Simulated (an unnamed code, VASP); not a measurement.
## EuOs in VASP and in the unnamed code

Contents of INCAR:

```
SYSTEM = EuOs
PREC = Accurate ; ENCUT = 520
EDIFF = 1E-6 ; ISMEAR = 0
SIGMA = 0.05 ; LREAL = .FALSE.
LASPH = .TRUE. ; NELM = 150
ALGO = Normal ; ISIF = 2
LWAVE = .FALSE. ; LCHARG = .FALSE.
ISPIN = 2 ; MAGMOM = 7 0
LORBIT = 11 ; LMAXMIX = 6
LDAU = .TRUE. ; LDAUTYPE = 2
LDAUL = 3 -1 ; LDAUU = 6 0
LDAUJ = 0 0 ; LDAUPRINT = 1
GGA = PE ; NBANDS = 24
```

KPOINTS

```
regular mesh
0
G
  8 8 8
  0 0 0
```

The input POSCAR:

```
EuOs
1.0
    3.7074599916      0.0000000000      0.0000000000
    0.0000000000      3.7074599916      0.0000000000
    0.0000000000      0.0000000000      3.7074599916
Eu Os
1 1
Direct
    0.0000000000      0.0000000000      0.0000000000
    0.5000000000      0.5000000000      0.5000000000
```

Input for the unnamed code:

```yaml
crystal:
  lattice:
    - [3.7074599916, 0.0, 0.0]
    - [0.0, 3.7074599916, 0.0]
    - [0.0, 0.0, 3.7074599916]
  atoms:
    - { symbol: Eu, position: [0.0, 0.0, 0.0], spin: 7.0 }
    - { symbol: Os, position: [0.5, 0.5, 0.5] }
basis:
  ecutwfc: 420
  ecutrho_ratio: 4
kpoints:
  mp_grid: { grid: [8, 8, 8] }
hamiltonian:
  xc: pbe
  hubbard: { sites: [{ species: Eu, l: f, u_eff: 6.0 }] }
scf:
  occupations: { method: gaussian, width: 0.05 }
  lower_state_search: "off"
output:
  forces: true
  stress: true
  eigenvalues: true
  populations: true
  hubbard: { sites: [{ species: Eu, l: f }] }
magnetization:
  spin_polarized: true
checkpoint:
  read: start.run
  write: ck
  compress: false
  write_wavefunctions: false
  write_every: 100000
```

Alike in both runs: task single point; functional PBE; k mesh 8 × 8 × 8; occupations gaussian, width 0.05 eV; collinear spin; Hubbard terms Eu f U = 6.0 eV.

|  | VASP | unnamed code |
| --- | --- | --- |
| version | VASP 6.6.1 | unnamed code |
| potentials or method | VASP PAW PBE potentials, release 64 (Eu, Os) | scalar-relativistic, plane waves, PAW |
| plane-wave cutoff (eV) | 520 | 420 |
| valence electrons in the cell | 25 | 33 |

The unnamed code gave:

- gap on the k mesh at the Fermi level (eV): none
- pressure (GPa): -8.3
- net moment per atom (μB): 2.85
- size of the moment on the site where the two differ most (μB): 6.84

Estimate VASP's values.

gap on the k mesh at the Fermi level (eV): none; pressure (GPa): -9.4; net moment per atom (μB): 2.85; size of the moment on the site where the two differ most (μB): 6.61.

Site moments also hang on the region over which each program counts them. The programs project onto different local orbitals, so the same U acts differently, and such runs can settle in different states. A gap of «none» marks a metal or a gap that the smearing closes. VASP's potentials hold 25 valence electrons a cell and the unnamed code's 33, so a difference there can come from the potentials and not from the codes. The unnamed code's warnings: filled band counts differ across k points.

Spin-orbit coupling is off throughout.

Cost of the runs:

|  | VASP | unnamed code |
| --- | --- | --- |
| wall time | not given | 5.3 s |
| run on | 1 core | 2 threads |
| processor | Intel Xeon 6975P-C (Granite Rapids) | Arm Neoverse V2 |
| launch command | `mpirun -np 1 vasp_std > vasp.out` | `dft run input.yaml --threads 2 --pin off --max-ram 2662MiB --backend cpu --events-out ev --progress --plain --runs-dir out` |

Each time is that of a single run on a shared host, so it is rough. A time includes anything else that the run computed. The unnamed code was a development build. These times show the scale of the cost.
